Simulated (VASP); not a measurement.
The system is Mg2SO.

```xyz
4
Lattice="3.6272 0.0000 0.0000 -1.8136 3.1412 0.0000 0.0000 0.0000 5.9230" Properties=species:S:1:pos:R:3 pbc="T T T"
O     1.8136    1.0471   -0.0008
S     0.0000    2.0941    2.9415
Mg    1.8136    1.0471    3.9694
Mg    0.0000    2.0941    0.4937
```

Base run:

| Item | Value |
| --- | --- |
| Program | VASP 6.6.1 |
| Functional | PBE |
| Potentials or basis | VASP PAW PBE potentials, release 64 (O, S, Mg) |
| Cutoff | 600 eV |
| k mesh | 6 × 6 × 4 |
| Occupations | gaussian, width 0.01 eV |
| Spin | no spin polarisation |

Its results: band gap on the k mesh 1.58 eV; pressure 1.6 GPa; largest force 0.132 eV/Å.

The run is repeated on the same cell with these changes: functional from PBE to r2SCAN; cutoff from 600 eV to 660 eV. What comes out?

Band gap on the k mesh 2.13 eV; pressure -0.4 GPa; largest force 0.005 eV/Å.

Caveats: the PAW data sets were made with another functional, which shifts forces and pressure a little (at least some runs).

Wall time of the runs with 4 atoms in the input: PBE single point, 26 s; r2SCAN single point, 2.3 min. They ran on one MPI rank of Intel Xeon 8259CL. Launch command: `mpirun -np 1 vasp_std > vasp.out`. This isn't a like-for-like benchmark. The hosts were shared with other jobs.
